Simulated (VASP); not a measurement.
# Al (a cell with a defect) in VASP: single point with PBE

Aim: the single point of Al (a cell with a defect) with PBE.

Program: VASP 6.6.1. These are calculated values, not measurements. Logs are shortened: lines on timing, memory, paths and dates and some standing lists are left out, and cuts for length are marked.

## Step 1: The cell of the first run

The cell holds a defect, 33 atoms: a = 8.105 Å, b = 8.105 Å, c = 8.105 Å, α = 90.00°, β = 90.00°, γ = 90.00°.

## Step 2: Single point, PBE

Contents of INCAR:

```
SYSTEM = Al
PREC = Accurate ; ENCUT = 520
EDIFF = 1E-6 ; ISMEAR = 0
SIGMA = 0.1 ; LREAL = Auto
LASPH = .TRUE. ; NELM = 80
ALGO = Normal ; ISIF = 2
LWAVE = .FALSE. ; LCHARG = .FALSE.
GGA = PE ; NBANDS = 72
```

Contents of KPOINTS:

```
Automatic mesh
0
G
  2 2 2
  0 0 0
```

Contents of POSCAR:

```
Al
1.0
    8.1048400000      0.0000000000      0.0000000000
    0.0000000000      8.1048400000      0.0000000000
    0.0000000000      0.0000000000      8.1048400000
Al
33
Direct
    0.4999291781      0.0058825344      0.0013699222
    0.7421654221      0.2614974509      0.0007969312
    0.7449421580      0.0063637283      0.2461369996
   -0.0000687244      0.0068169143      0.0014033590
    0.2576956485      0.2614933793      0.0007966845
    0.4999333731      0.5060869801      0.0014244575
    0.7415335775      0.7505562109      0.0014590047
    0.2549185425      0.0063648388      0.2461353956
    0.4999304120      0.2613237276      0.2436224528
    0.7631063661      0.5063352269      0.2642665370
    0.4999288080      0.0067685482      0.5011596774
    0.7159762562      0.2417351854      0.5014971301
    0.7446101342      0.0061109164      0.7564286278
   -0.0000729194      0.5058231871      0.0005956934
    0.2583287270      0.7505602825      0.0014591281
   -0.0000702050      0.2422580828      0.2161467716
    0.2367553215      0.5063337463      0.2642694982
    0.4999285612      0.7506171621      0.2428622897
   -0.0000660099      0.0081388405      0.5010833033
    0.2838844444      0.2417345685      0.5014972535
    0.4999286846      0.5055415036      0.5010369113
    0.7133746009      0.7697078536      0.5011773212
    0.2552505663      0.0061126438      0.7564304786
    0.4999301652      0.2616088658      0.7588439747
    0.7628536776      0.5067253641      0.7380868715
   -0.0000686010      0.7694424566      0.2151435439
   -0.0000693413      0.3614436559      0.5001147463
    0.2864804240      0.7697083471      0.5011773212
   -0.0000703283      0.2416263615      0.7843999388
    0.2370073931      0.5067242537      0.7380839104
    0.4999285612      0.7504899542      0.7597444243
   -0.0000687244      0.7703329122      0.7880360377
   -0.0000729194      0.6570907014      0.5020933171
```

Potentials or basis: VASP PAW PBE potentials, release 64 (Al).

Launch:

```bash
$ cat potpaw_PBE.64/Al/POTCAR > POTCAR
$ mpirun -np 1 vasp_std > vasp.out
```

OUTCAR:

```text
SYSTEM = Al
   PREC = Accurate
   ENCUT = 520
   EDIFF = 1E-6
   ISMEAR = 0
   LREAL = Auto
   LASPH = .TRUE.
   NELM = 80
   ISIF = 2
   GGA = PE

 ion  position               nearest neighbor table
   1  0.500  0.006  0.001-  23 2.81  13 2.81   8 2.81   3 2.81  18 2.85  15 2.85   7 2.85  31 2.85
                             9 2.85   5 2.85   2 2.85  24 2.86
   2  0.742  0.261  0.001-  16 2.73  29 2.73  24 2.77   9 2.78   6 2.79   1 2.85  13 2.86   3 2.87
                            14 2.88  25 2.92  10 2.92   4 2.94
   3  0.745  0.006  0.246-   1 2.81  12 2.82  16 2.83  22 2.83  26 2.83   4 2.86   9 2.87  11 2.87
                             2 2.87   7 2.87  18 2.87  19 2.92
   4  1.000  0.007  0.001-  32 2.58  16 2.58  26 2.59  29 2.59   8 2.86   3 2.86  23 2.87  13 2.87
                             5 2.94   2 2.94  15 2.95   7 2.95
   5  0.258  0.261  0.001-  16 2.73  29 2.73  24 2.77   9 2.78   6 2.79   1 2.85  23 2.86   8 2.87
                            14 2.88  30 2.92  17 2.92   4 2.94
   6  0.500  0.506  0.001-  18 2.79   7 2.79  15 2.79  31 2.79   2 2.79   5 2.79   9 2.79  24 2.79
                            10 3.01  17 3.01  25 3.02  30 3.02
   7  0.742  0.751  0.001-  32 2.72  26 2.72  18 2.77  31 2.77   6 2.79   1 2.85   3 2.87  13 2.87
                            14 2.88  10 2.91  25 2.91   4 2.95
   8  0.255  0.006  0.246-   1 2.81  20 2.82  16 2.83  28 2.83  26 2.83   4 2.86   9 2.87  11 2.87
                             5 2.87  15 2.87  18 2.87  19 2.92
   9  0.500  0.261  0.244-  12 2.73  20 2.73   5 2.78   2 2.78   6 2.79   1 2.85   8 2.87   3 2.87
[... 5 lines left out ...]
  12  0.716  0.242  0.501-  27 2.50  11 2.59  24 2.73   9 2.73  21 2.76  13 2.82   3 2.82  25 2.90
                            10 2.91  19 2.98  29 3.25  16 3.26
  13  0.745  0.006  0.756-   1 2.81  12 2.82  29 2.82  32 2.83  22 2.83   2 2.86  11 2.87  24 2.87
                             4 2.87  31 2.87   7 2.87  19 2.93
  14  1.000  0.506  0.001-  32 2.75  26 2.75  16 2.76  29 2.77  25 2.87  30 2.87  10 2.87  17 2.87
                             2 2.88   5 2.88   7 2.88  15 2.88
  15  0.258  0.751  0.001-  32 2.72  26 2.72  18 2.77  31 2.77   6 2.79   1 2.85   8 2.87  23 2.87
                            14 2.88  17 2.91  30 2.91   4 2.95
  16  1.000  0.242  0.216-  27 2.50   4 2.58   2 2.73   5 2.73  14 2.76   8 2.83   3 2.83  10 2.90
                            17 2.90  19 2.99  12 3.26  20 3.26
  17  0.237  0.506  0.264-  21 2.87  14 2.87  26 2.90  28 2.90  16 2.90  20 2.91  15 2.91  18 2.92
                             9 2.92   5 2.92  27 2.95  33 2.98   6 3.01
  18  0.500  0.751  0.243-  22 2.72  28 2.72  15 2.77   7 2.77   6 2.79   1 2.85   8 2.87   3 2.87
                            21 2.89  17 2.92  10 2.92  11 2.95
  19  1.000  0.008  0.501-  33 2.85  27 2.86   8 2.92   3 2.92  23 2.93  13 2.93  29 2.98  20 2.98
                            12 2.98  16 2.99  26 3.02  32 3.02  28 3.02  22 3.02
  20  0.284  0.242  0.501-  27 2.50  11 2.59  24 2.73   9 2.73  21 2.76  23 2.82   8 2.82  30 2.90
                            17 2.91  19 2.98  29 3.25  16 3.26
  21  0.500  0.506  0.501-  22 2.75  28 2.75  20 2.76  12 2.76  17 2.87  30 2.87  10 2.87  25 2.87
                             9 2.88  24 2.88  18 2.89  31 2.89
  22  0.713  0.770  0.501-  33 2.50  11 2.59  18 2.72  31 2.72  21 2.75  13 2.83   3 2.83  25 2.90
                            10 2.90  19 3.02  26 3.28  32 3.29
  23  0.255  0.006  0.756-   1 2.81  20 2.82  29 2.82  32 2.83  28 2.83   5 2.86  11 2.87  24 2.87
                             4 2.87  31 2.87  15 2.87  19 2.93
  24  0.500  0.262  0.759-  20 2.73  12 2.73   5 2.77   2 2.77   6 2.79   1 2.86  23 2.87  13 2.87
                            21 2.88  30 2.92  25 2.92  11 2.94
  25  0.763  0.507  0.738-  14 2.87  21 2.87  22 2.90  32 2.90  12 2.90  29 2.91  31 2.91   7 2.91
                             2 2.92  24 2.92  27 2.97  33 2.97   6 3.02
  26  1.000  0.769  0.215-  33 2.50   4 2.59  15 2.72   7 2.72  14 2.75   8 2.83   3 2.83  10 2.90
                            17 2.90  19 3.02  28 3.28  22 3.28
  27  1.000  0.361  0.500-  33 2.40  16 2.50  20 2.50  12 2.50  29 2.50  19 2.86  17 2.95  10 2.95
                            30 2.97  25 2.97
  28  0.286  0.770  0.501-  33 2.50  11 2.59  18 2.72  31 2.72  21 2.75  23 2.83   8 2.83  30 2.90
                            17 2.90  19 3.02  26 3.28  32 3.29
  29  1.000  0.242  0.784-  27 2.50   4 2.59   2 2.73   5 2.73  14 2.77  23 2.82  13 2.82  25 2.91
                            30 2.91  19 2.98  12 3.25  20 3.25
  30  0.237  0.507  0.738-  14 2.87  21 2.87  28 2.90  32 2.90  20 2.90  29 2.91  31 2.91  15 2.91
                             5 2.92  24 2.92  27 2.97  33 2.97   6 3.02
  31  0.500  0.750  0.760-  22 2.72  28 2.72  15 2.77   7 2.77   6 2.79   1 2.85  23 2.87  13 2.87
                            21 2.89  30 2.91  25 2.91  11 2.95
  32  1.000  0.770  0.788-  33 2.49   4 2.58  15 2.72   7 2.72  14 2.75  23 2.83  13 2.83  25 2.90
                            30 2.90  19 3.02  28 3.29  22 3.29
  33  1.000  0.657  0.502-  27 2.40  32 2.49  22 2.50  28 2.50  26 2.50  19 2.85  25 2.97  30 2.97
                            10 2.98  17 2.98

  LATTYP: Found a simple cubic cell.
 ALAT       =     8.1048400000

  Lattice vectors:

 A1 = (   8.1048400000,   0.0000000000,   0.0000000000)
 A2 = (   0.0000000000,   8.1048400000,   0.0000000000)
 A3 = (   0.0000000000,   0.0000000000,   8.1048400000)

Analysis of symmetry for initial positions (statically):
=====================================================================
 Subroutine PRICEL returns:
 Original cell was already a primitive cell.

 Routine SETGRP: Setting up the symmetry group for a
[... 142 lines left out ...]
  0.500000  0.000000  0.000000      1.000000
  0.000000  0.500000  0.000000      1.000000
  0.000000  0.000000  0.500000      1.000000
  0.500000  0.500000  0.000000      1.000000
  0.000000  0.500000  0.500000      1.000000
  0.500000  0.000000  0.500000      1.000000
  0.500000  0.500000  0.500000      1.000000
   k-points           NKPTS =      8   k-points in BZ     NKDIM =      8   number of bands    NBANDS=     72
   number of dos      NEDOS =    301   number of ions     NIONS =     33
   total plane-waves  NPLWV = 216000
   dimension x,y,z NGX =    60 NGY =   60 NGZ =   60
   dimension x,y,z NGXF=   120 NGYF=  120 NGZF=  120
   ions per type =              33
   NGX,Y,Z   is equivalent  to a cutoff of  12.31, 12.31, 12.31 a.u.
   NGXF,Y,Z  is equivalent  to a cutoff of  24.61, 24.61, 24.61 a.u.
 SYSTEM =  Al
   PREC   = accura    normal or accurate (medium, high low for compatibility)
   ISTART =      0    job   : 0-new  1-cont  2-samecut
   ICHARG =      2    charge: 1-file 2-atom 10-const
   ISPIN  =      1    spin polarized calculation?
   LNONCOLLINEAR =      F non collinear calculations
   LSORBIT =      F    spin-orbit coupling
   LASPH  =      T    aspherical Exc in radial PAW
   ENCUT  =  520.0 eV  38.22 Ry    6.18 a.u.  15.07 15.07 15.07*2*pi/ulx,y,z
   NELM   =     80;   NELMIN=  2; NELMDL= -5     # of ELM steps
   EDIFF  = 0.1E-05   stopping-criterion for ELM
   LREAL  =      T    real-space projection
   EDIFFG = 0.1E-04   stopping-criterion for IOM
   NSW    =      0    number of steps for IOM
   IBRION =     -1    ionic relax: 0-MD 1-quasi-New 2-CG
   NFREE  =      0    steps in history (QN), initial steepest desc. (CG)
   ISIF   =      2    stress and relaxation
   ISYM   =      2    0-nonsym 1-usesym 2-fastsym
   POTIM  = 0.5000    time-step for ionic-motion
   TEBEG  =    0.0;   TEEND  =   0.0 temperature during run
   PSTRESS=    0.0 pullay stress
   NELECT =      99.0000    total number of electrons
   NUPDOWN=      -1.0000    fix difference up-down
   EMIN   =  10.00;   EMAX   =-10.00  energy-range for DOS
   EFERMI =   0.00;   METHOD = LEGACY
   ISMEAR =     0;   SIGMA  =   0.10  broadening in eV -4-tet -1-fermi 0-gaus
   EFERMI_NEDOS =   21; number of points for ismear=-14 and -15
   IALGO  =     38    algorithm
   IMIX   =      4    mixing-type and parameters
     AMIX     =   0.40;   BMIX     =  1.00
     AMIX_MAG =   1.60;   BMIX_MAG =  1.00
  volume/ion in A,a.u.               =      16.13       108.87
  Fermi-wavevector in a.u.,A,eV,Ry     =   0.934420  1.765798 11.879800  0.873141
  Thomas-Fermi vector in A             =   2.061223
   LORBIT       =      0    0 simple, 1 ext, 2 COOP (PROOUT), +10 PAW based schemes
   GGA     = PE    functional components
   LHFCALC =     F    Hartree Fock is set to
   AEXX    =    0.0000 exact exchange contribution
   IVDW    =     0    specifies the selected vdW correction
   LEPSILON=     F    determine dielectric tensor
   LRPA    =     F    only Hartree local field effects (RPA)
 non-spin polarized calculation
 Gauss-broadening in eV      SIGMA  =   0.10
  energy-cutoff  :      520.00
  volume of cell :      532.39
 maximum number of plane-waves:     14400
   NGX = 31   NGY = 31   NGZ = 31

 number of electron      99.0000000 magnetization

 Free energy of the ion-electron system (eV)
  ---------------------------------------------------
  ext. energy  EPLUGINS =         0.00000000
  ---------------------------------------------------
  free energy    TOTEN  =      -121.49202742 eV

  energy without entropy =     -121.41979600  energy(sigma->0) =     -121.45591171

 E-fermi :   7.8730     XC(G=0): -10.2670

 val. band max:        7.8645273572   @ k =   0.5000   0.0000   0.0000
 cond. band min:       7.9535446498   @ k =   0.0000   0.0000   0.5000
 fundamental gap:      0.0890172926
 Fermi energy:         7.8730226047

 k-point     1 :       0.0000    0.0000    0.0000
  band No.  band energies     occupation
      1      -3.0836      2.00000
      2      -1.0878      2.00000
      3      -0.9824      2.00000
      4      -0.9212      2.00000
      5      -0.7114      2.00000
      6      -0.7113      2.00000
[... 501 lines left out ...]
     60      11.1099      0.00000
     61      11.1103      0.00000
 [bands above 61 left out]

------------------------ aborting loop because EDIFF is reached ----------------------------------------

  FORCE on cell =-STRESS in cart. coord.  units (eV):
  Direction    XX          YY          ZZ          XY          YZ          ZX
  --------------------------------------------------------------------------------------
  -------------------------------------------------------------------------------------
  Total       14.3966229     15.5894752     14.4051928      0.0000000      0.0756038      0.0000000
  in kB       43.3249305     46.9146780     43.3507206      0.0000000      0.2275205      0.0000000
  external PRESSURE =      44.5301097 kB  Pullay stress =       0.0000000 kB

 VOLUME and BASIS-vectors are now :
 -----------------------------------------------------------------------------
  energy-cutoff  :      520.00
  volume of cell :      532.39
      direct lattice vectors                 reciprocal lattice vectors
     8.104840000  0.000000000  0.000000000     0.123383065  0.000000000  0.000000000
     0.000000000  8.104840000  0.000000000     0.000000000  0.123383065  0.000000000
     0.000000000  0.000000000  8.104840000     0.000000000  0.000000000  0.123383065

 POSITION                                       TOTAL-FORCE (eV/Angst)
 -----------------------------------------------------------------------------------
      4.05185      0.04768      0.01110         0.000000     -0.001186      0.000041
      6.01513      2.11939      0.00646         0.003633     -0.000689      0.000797
      6.03764      0.05158      1.99490        -0.000691     -0.004420     -0.000008
      8.10428      0.05525      0.01137         0.000000      0.003717     -0.001893
      2.08858      2.11936      0.00646        -0.003633     -0.000689      0.000797
      4.05188      4.10175      0.01155         0.000000     -0.003335     -0.001808
[... 25 lines left out ...]
      8.10428      6.24343      6.38691         0.000000     -0.005654      0.004290
      8.10425      5.32562      4.06939         0.000000      0.021597     -0.013924
 -----------------------------------------------------------------------------------
    total drift:                               -0.007692      0.003131      0.016548

  FREE ENERGIE OF THE ION-ELECTRON SYSTEM (eV)
  ---------------------------------------------------
  free  energy   TOTEN  =      -121.4920274236 eV

  energy  without entropy=     -121.4197960028  energy(sigma->0) =     -121.45591171
```

It took 3 min on 1 thread of Intel Xeon 6975P-C (Granite Rapids), shared host; peak memory 0.54 GiB.

Results:

```yaml
Free_energy: -121.4920 eV
Pressure: 4.5 GPa
Largest_force: 0.027 eV/Å
Band_gap_on_the_k_mesh: zero (an odd number of electrons rules out a gap without spin polarisation)
```

Forces on the atoms (eV/Å):
```
Al   0.000 -0.001  0.000
Al   0.004 -0.001  0.001
Al  -0.001 -0.004  0.000
Al   0.000  0.004 -0.002
Al  -0.004 -0.001  0.001
Al   0.000 -0.003 -0.002
Al  -0.002 -0.003 -0.001
Al   0.001 -0.004  0.000
Al   0.000  0.002  0.002
Al   0.000  0.001  0.002
Al   0.000  0.004  0.002
Al   0.005 -0.003  0.000
Al   0.001 -0.006 -0.002
Al   0.000 -0.010  0.007
Al   0.002 -0.003 -0.001
Al   0.000 -0.007  0.015
Al   0.000  0.001  0.002
Al   0.000 -0.001 -0.003
Al   0.000  0.007  0.001
Al  -0.005 -0.003  0.000
Al   0.000 -0.006  0.003
Al  -0.011  0.003 -0.001
Al  -0.001 -0.006 -0.002
Al   0.000 -0.001  0.001
Al   0.010 -0.003 -0.008
Al   0.000  0.007 -0.015
Al   0.000  0.024  0.012
Al   0.011  0.003 -0.001
Al   0.000 -0.003  0.002
Al  -0.010 -0.003 -0.008
Al   0.000 -0.001  0.002
Al   0.000 -0.006  0.004
Al   0.000  0.022 -0.014
```

Levels at points of the mesh, in eV from the Fermi level:
| k point | band 46 | band 47 | band 48 | band 49 | band 50 | band 51 | band 52 | band 53 |
| --- | --- | --- | --- | --- | --- | --- | --- | --- |
| (0.00, 0.00, 0.00) | -0.04 | -0.04 | 0.13 | 0.49 | 0.56 | 0.56 | 0.65 | 0.91 |
| (0.50, 0.00, 0.00) | -0.34 | -0.30 | -0.07 | -0.03 | -0.02 | -0.01 | 0.08 | 0.63 |
| (0.00, 0.50, 0.00) | -0.32 | -0.32 | -0.29 | -0.29 | -0.14 | 0.13 | 0.23 | 0.78 |
| (0.00, 0.00, 0.50) | -0.34 | -0.30 | -0.07 | -0.03 | -0.02 | -0.01 | 0.08 | 0.63 |
| (0.50, 0.50, 0.00) | -0.42 | -0.40 | -0.24 | 0.66 | 0.76 | 0.88 | 0.91 | 1.00 |
| (0.00, 0.50, 0.50) | -0.42 | -0.40 | -0.24 | 0.66 | 0.76 | 0.88 | 0.91 | 1.00 |
| (0.50, 0.00, 0.50) | -0.40 | -0.39 | -0.24 | 0.57 | 0.57 | 0.91 | 1.00 | 1.08 |
| (0.50, 0.50, 0.50) | -0.65 | -0.54 | -0.54 | -0.51 | -0.46 | -0.46 | -0.42 | -0.28 |

Caveat: the k points lie up to 0.39 Å⁻¹ apart, too coarse for converged energies and pressures of a metal.

The gap in the log of VASP goes by the Fermi energy; the results here count the filled bands.